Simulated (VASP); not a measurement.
# EuAlIr (P4/mmm) in VASP: notebook

EuAlIr is run at these levels: PBE; tasks: single point, relaxation of cell and atoms.

All numbers are computed with VASP 6.6.1; they aren't measurements. Logs are shortened: lines on timing, memory, paths and dates and some standing lists are left out, and cuts for length are marked.

## Step 1: The cell of the first run

It takes space group P4/mmm (No. 123, tetragonal). Conventional cell: a = 3.966 Å, b = 3.966 Å, c = 3.899 Å, α = 90.00°, β = 90.00°, γ = 90.00°. Eu (site symmetry 4/mmm) has 4 Al at 2.80 Å and 8 Ir at 3.42 Å within 3.7 Å. Within 2.6 Å of Al (site symmetry 4/mmm) lie 2 Ir at 1.95 Å. Within 2.6 Å of Ir (site symmetry 4/mmm) lie 2 Al at 1.95 Å.

## Step 2: Single point, PBE, collinear spin, ferromagnetic start

Contents of INCAR:

```
ALGO     = Normal         # electronic algorithm
EDIFF    = 1E-6           # SCF threshold, eV
ENCUT    = 520            # plane-wave cutoff, eV
GGA      = PE             # functional
ISIF     = 2              # what is computed and relaxed
ISMEAR   = 0              # smearing method
ISPIN    = 2              # spin polarisation
LASPH    = True           # aspherical terms in the spheres
LCHARG   = False          # write CHGCAR
LMAXMIX  = 6              # l up to which the mixer works
LORBIT   = 11             # projections on sites
LREAL    = False          # projectors in reciprocal space
LWAVE    = False          # write WAVECAR
MAGMOM   = 7 0 0          # initial moments
NBANDS   = 26             # bands
NELM     = 150            # most SCF steps
PREC     = Accurate       # precision mode
SIGMA    = 0.1            # smearing width, eV
```

Contents of KPOINTS:

```
k-points
0
Gamma
  4 4 4
```

Contents of POSCAR:

```
EuAlIr
1.0
    3.9657965400      0.0000000000      0.0000000000
    0.0000000000      3.9657965400      0.0000000000
    0.0000000000      0.0000000000      3.8986549100
Eu Al Ir
1 1 1
Direct
    0.5000000000      0.5000000000      0.0000000000
    0.0000000000      0.0000000000      0.0000000000
    0.0000000000      0.0000000000      0.5000000000
```

Potentials or basis: VASP PAW PBE potentials, release 64 (Eu, Al, Ir).

Command:

```console
$ cat potpaw_PBE.64/Eu/POTCAR potpaw_PBE.64/Al/POTCAR potpaw_PBE.64/Ir/POTCAR > POTCAR
$ mpirun -np 1 vasp_std > vasp.out
```

OUTCAR:

```text
EDIFF = 1E-6
   ENCUT = 520
   GGA = PE
   ISIF = 2
   ISMEAR = 0
   ISPIN = 2
   LASPH = True
   LORBIT = 11
   LREAL = False
   NELM = 150
   PREC = Accurate

 ion  position               nearest neighbor table
   1  0.500  0.500  0.000-   2 2.80   2 2.80   2 2.80   2 2.80   3 3.42   3 3.42   3 3.42   3 3.42
                             3 3.42   3 3.42   3 3.42   3 3.42
   2  0.000  0.000  0.000-   3 1.95   3 1.95   1 2.80   1 2.80   1 2.80   1 2.80
   3  0.000  0.000  0.500-   2 1.95   2 1.95   1 3.42   1 3.42   1 3.42   1 3.42   1 3.42   1 3.42
                             1 3.42   1 3.42

  LATTYP: Found a simple tetragonal cell.
 ALAT       =     3.9657965400
 C/A-ratio  =     0.9830698249

  Lattice vectors:

 A1 = (   3.9657965400,   0.0000000000,   0.0000000000)
 A2 = (   0.0000000000,   3.9657965400,   0.0000000000)
 A3 = (   0.0000000000,   0.0000000000,   3.8986549100)

Analysis of symmetry for initial positions (statically):
=====================================================================
 Subroutine PRICEL returns:
 Original cell was already a primitive cell.

 Routine SETGRP: Setting up the symmetry group for a
 simple tetragonal supercell.

 Subroutine GETGRP returns: Found 16 space group operations
 (whereof 16 operations were pure point group operations)
 out of a pool of 16 trial point group operations.

The static configuration has the point symmetry D_4h.

Analysis of symmetry for dynamics (positions and initial velocities):
=====================================================================
 Subroutine PRICEL returns:
 Original cell was already a primitive cell.

 Routine SETGRP: Setting up the symmetry group for a
 simple tetragonal supercell.

 Subroutine GETGRP returns: Found 16 space group operations
 (whereof 16 operations were pure point group operations)
 out of a pool of 16 trial point group operations.

The dynamic configuration has the point symmetry D_4h.

Analysis of structural, dynamic, and magnetic symmetry:
=====================================================================
 Subroutine PRICEL returns:
 Original cell was already a primitive cell.

 Routine SETGRP: Setting up the symmetry group for a
 simple tetragonal supercell.

 Subroutine GETGRP returns: Found 16 space group operations
 (whereof 16 operations were pure point group operations)
 out of a pool of 16 trial point group operations.

The overall configuration has the point symmetry D_4h.

[... 117 lines left out ...]
   LORBIT       =     11    0 simple, 1 ext, 2 COOP (PROOUT), +10 PAW based schemes
   GGA     = PE    functional components
   LHFCALC =     F    Hartree Fock is set to
   AEXX    =    0.0000 exact exchange contribution
   IVDW    =     0    specifies the selected vdW correction
   LEPSILON=     F    determine dielectric tensor
   LRPA    =     F    only Hartree local field effects (RPA)
 spin polarized calculation
 Gauss-broadening in eV      SIGMA  =   0.10
  energy-cutoff  :      520.00
  volume of cell :       61.32
 maximum number of plane-waves:      1695
 NGX is ok and might be reduce to    30
   NGX = 15   NGY = 15   NGZ = 15

 number of electron      28.9999997 magnetization       6.6573478

 Free energy of the ion-electron system (eV)
  ---------------------------------------------------
  ext. energy  EPLUGINS =         0.00000000
  ---------------------------------------------------
  free energy    TOTEN  =       -19.99268033 eV

  energy without entropy =      -19.96437248  energy(sigma->0) =      -19.97852640

 E-fermi :   5.0066     XC(G=0): -10.9060

 val. band max:        4.9923033268   @ k =   0.2500   0.2500   0.0000
 cond. band min:       5.0745906356   @ k =   0.5000   0.2500   0.2500
 fundamental gap:      0.0822873088
 Fermi energy:         5.0065524614

 spin component 1

 k-point     1 :       0.0000    0.0000    0.0000
  band No.  band energies     occupation
      1     -35.9747      1.00000
      2     -14.7136      1.00000
      3     -14.7136      1.00000
      4     -14.4822      1.00000
      5      -3.2359      1.00000
      6       1.2595      1.00000
[... 511 lines left out ...]
     25      12.2060      0.00000
     26      12.7412      0.00000
 Fermi energy:         5.0065524614

 spin component 2

 k-point     1 :       0.0000    0.0000    0.0000
  band No.  band energies     occupation
      1     -32.9767      1.00000
      2     -12.5675      1.00000
      3     -12.5675      1.00000
      4     -12.2880      1.00000
      5      -3.0810      1.00000
      6       1.2910      1.00000
[... 511 lines left out ...]
     25      13.2927      0.00000
     26      13.4133      0.00000

------------------------ aborting loop because EDIFF is reached ----------------------------------------

  FORCE on cell =-STRESS in cart. coord.  units (eV):
  Direction    XX          YY          ZZ          XY          YZ          ZX
  --------------------------------------------------------------------------------------
  -------------------------------------------------------------------------------------
  Total        4.7651874      4.7651874     36.5451604      0.0000000      0.0000000     -0.0000000
  in kB      124.5130618    124.5130618    954.9151874      0.0000000      0.0000000     -0.0000000
  external PRESSURE =     401.3137703 kB  Pullay stress =       0.0000000 kB

 VOLUME and BASIS-vectors are now :
 -----------------------------------------------------------------------------
  energy-cutoff  :      520.00
  volume of cell :       61.32
      direct lattice vectors                 reciprocal lattice vectors
     3.965796540  0.000000000  0.000000000     0.252156153  0.000000000  0.000000000
     0.000000000  3.965796540  0.000000000     0.000000000  0.252156153  0.000000000
     0.000000000  0.000000000  3.898654910     0.000000000  0.000000000  0.256498722

 POSITION                                       TOTAL-FORCE (eV/Angst)
 -----------------------------------------------------------------------------------
      1.98290      1.98290      0.00000         0.000000      0.000000      0.000000
      0.00000      0.00000      0.00000         0.000000      0.000000      0.000000
      0.00000      0.00000      1.94933         0.000000      0.000000      0.000000
 -----------------------------------------------------------------------------------
    total drift:                                0.000000      0.000000      0.000000

  FREE ENERGIE OF THE ION-ELECTRON SYSTEM (eV)
  ---------------------------------------------------
  free  energy   TOTEN  =       -19.9926803287 eV

  energy  without entropy=      -19.9643724754  energy(sigma->0) =      -19.97852640

 total charge

# of ion       s       p       d       f       tot
--------------------------------------------------
    1        2.060   5.740   0.477   6.499  14.776
    2        0.599   0.578   0.000   0.000   1.177
    3        0.798   0.445   7.639   0.000   8.882
--------------------------------------------------
tot          3.457   6.763   8.116   6.499  24.835

 magnetization (x)

# of ion       s       p       d       f       tot
--------------------------------------------------
    1       -0.007  -0.098   0.095   6.460   6.451
    2       -0.010   0.016   0.000   0.000   0.006
    3       -0.029   0.003  -0.182   0.000  -0.207
--------------------------------------------------
tot         -0.046  -0.079  -0.086   6.460   6.249
```

Wall time 59 s (1 thread of Intel Xeon 6975P-C (Granite Rapids), shared host); peak memory 0.23 GiB.

Results:

| Property | Result |
| --- | --- |
| Free energy | -19.9927 eV |
| Pressure | 40.1 GPa |
| Net moment | 6.66 μB per cell |
| Site moments | Eu +6.45; Al +0.01; Ir -0.21 μB |
| Valence electrons inside the program's atomic spheres | Eu 14.78; Al 1.18; Ir 8.88 |

Levels at points of the mesh, in eV from the Fermi level:
Spin up:
| k point | band 14 | band 15 | band 16 | band 17 | band 18 | band 19 | band 20 | band 21 | band 22 | band 23 |
| --- | --- | --- | --- | --- | --- | --- | --- | --- | --- | --- |
| (0.00, 0.00, 0.00) | -0.27 | -0.21 | -0.21 | -0.19 | 1.09 | 1.80 | 2.81 | 2.81 | 3.31 | 3.88 |
| (0.50, 0.00, 0.00) | -0.25 | -0.21 | -0.11 | -0.08 | -0.05 | -0.02 | 0.82 | 1.39 | 4.82 | 5.05 |
| (0.50, 0.50, 0.00) | -0.29 | -0.29 | -0.22 | -0.22 | -0.20 | -0.15 | 2.84 | 4.76 | 4.76 | 4.90 |
| (0.00, 0.00, 0.50) | -0.22 | -0.12 | -0.12 | -0.11 | 0.09 | 0.09 | 2.17 | 2.17 | 2.94 | 6.19 |
| (0.50, 0.00, 0.50) | -0.27 | -0.25 | -0.23 | -0.14 | -0.09 | 1.28 | 1.71 | 3.21 | 4.93 | 5.47 |
| (0.50, 0.50, 0.50) | -0.31 | -0.23 | -0.21 | -0.21 | -0.21 | -0.20 | 0.75 | 4.72 | 4.93 | 4.93 |
Spin down:
```
           k point  band 9  band 10  band 11  band 12  band 13  band 14
(0.00, 0.00, 0.00)   -2.60    -1.20     1.71     2.24     2.24     2.26
(0.50, 0.00, 0.00)   -2.49    -1.17    -0.63    -0.03     1.50     1.81
(0.50, 0.50, 0.00)   -1.39    -0.51    -0.06    -0.06     3.55     3.56
(0.00, 0.00, 0.50)   -2.76    -1.81    -0.87     0.76     2.74     2.74
(0.50, 0.00, 0.50)   -2.52    -1.52    -0.43     1.39     2.15     3.77
(0.50, 0.50, 0.50)   -1.46    -0.43    -0.16    -0.16    -0.11     4.08
```

Caveat: the k points lie up to 0.40 Å⁻¹ apart; spin-orbit coupling is left out, which moves the levels of the heavy elements; without U or exact exchange the f levels are misplaced, which can close gaps and shift moments and volumes.

## Step 3: Single point, PBE, collinear spin, ferromagnetic start

This run uses another cell than the first one, of 27.83 Å³/atom, 1.362 times its volume.

Contents of INCAR:

```
PREC = Accurate
ENCUT = 520
EDIFF = 1E-6
ISMEAR = 0
SIGMA = 0.1
LREAL = F
LASPH = T
NELM = 150
ALGO = Fast
ISIF = 2
LWAVE = F
LCHARG = F
ISPIN = 2
MAGMOM = 7 0 0
LORBIT = 11
LMAXMIX = 6
GGA = PE
NBANDS = 26
```

Contents of KPOINTS:

```
Automatic mesh
0
Gamma
  4 4 4
```

Contents of POSCAR:

```
EuAlIr
1.0
    4.2823340288      0.0000000000      0.0000000000
    0.0000000000      4.2823340288      0.0000000000
    0.0000000000      0.0000000000      4.5534966570
Eu Al Ir
1 1 1
Direct
    0.5000000000      0.5000000000      0.0000000000
    0.0000000000      0.0000000000      0.0000000000
    0.0000000000      0.0000000000      0.5000000000
```

Potentials or basis: VASP PAW PBE potentials, release 64 (Eu, Al, Ir).

Command:

```console
$ cat potpaw_PBE.64/Eu/POTCAR potpaw_PBE.64/Al/POTCAR potpaw_PBE.64/Ir/POTCAR > POTCAR
$ mpirun -np 1 vasp_std > vasp.out
```

OUTCAR:

```text
PREC = Accurate
   ENCUT = 520
   EDIFF = 1E-6
   ISMEAR = 0
   LREAL = F
   LASPH = T
   NELM = 150
   ISIF = 2
   ISPIN = 2
   LORBIT = 11
   GGA = PE

 ion  position               nearest neighbor table
   1  0.500  0.500  0.000-   2 3.03   2 3.03   2 3.03   2 3.03
   2  0.000  0.000  0.000-   3 2.28   3 2.28   1 3.03   1 3.03   1 3.03   1 3.03
   3  0.000  0.000  0.500-   2 2.28   2 2.28

  LATTYP: Found a simple tetragonal cell.
 ALAT       =     4.2823340288
 C/A-ratio  =     1.0633212230
[... 1260 lines left out ...]
  energy-cutoff  :      520.00
  volume of cell :       83.50
      direct lattice vectors                 reciprocal lattice vectors
     4.282334029  0.000000000  0.000000000     0.233517515  0.000000000  0.000000000
     0.000000000  4.282334029  0.000000000     0.000000000  0.233517515  0.000000000
     0.000000000  0.000000000  4.553496657     0.000000000  0.000000000  0.219611449

 POSITION                                       TOTAL-FORCE (eV/Angst)
 -----------------------------------------------------------------------------------
      2.14117      2.14117      0.00000         0.000000      0.000000      0.000000
      0.00000      0.00000      0.00000         0.000000      0.000000      0.000000
      0.00000      0.00000      2.27675         0.000000      0.000000      0.000000
 -----------------------------------------------------------------------------------
    total drift:                                0.000000     -0.000000     -0.000000

  FREE ENERGIE OF THE ION-ELECTRON SYSTEM (eV)
  ---------------------------------------------------
  free  energy   TOTEN  =       -22.8484192621 eV

  energy  without entropy=      -22.8262976162  energy(sigma->0) =      -22.83735844

 total charge

# of ion       s       p       d       f       tot
--------------------------------------------------
    1        2.046   5.737   0.298   6.613  14.694
    2        0.520   0.403   0.000   0.000   0.922
    3        0.669   0.280   7.203   0.000   8.152
--------------------------------------------------
tot          3.235   6.420   7.501   6.613  23.769

 magnetization (x)

# of ion       s       p       d       f       tot
--------------------------------------------------
    1       -0.009  -0.103   0.096   6.596   6.580
    2       -0.006   0.029   0.000   0.000   0.023
    3       -0.035   0.011  -0.370   0.000  -0.394
--------------------------------------------------
tot         -0.050  -0.063  -0.274   6.596   6.210
```

stdout:

```text
POSCAR found type information on POSCAR EuAlIr
 POSCAR found :  3 types and       3 ions
 scaLAPACK will be used
 LDA part: xc-table for (Slater+PW92), standard interpolation
 POSCAR, INCAR and KPOINTS ok, starting setup
 FFT: planning ... GRIDC
 FFT: planning ... GRID_SOFT
 FFT: planning ... GRID
 WAVECAR not read
 entering main loop
```

Run time: 1.9 min. Hardware: 1 thread of Intel Xeon 6975P-C (Granite Rapids), shared host; peak memory 0.28 GiB.

What came out:

* Free energy: -22.8484 eV
* Pressure: 0.1 GPa
* Net moment: 6.77 μB per cell
* Site moments: Eu +6.58; Al +0.02; Ir -0.39 μB
* Valence electrons inside the program's atomic spheres: Eu 14.69; Al 0.92; Ir 8.15

Caveat: the k points lie up to 0.37 Å⁻¹ apart; spin-orbit coupling is left out, which moves the levels of the heavy elements; without U or exact exchange the f levels are misplaced, which can close gaps and shift moments and volumes. The state reached can hang on the start; a lower one may exist.

[end of part 1 of 2]
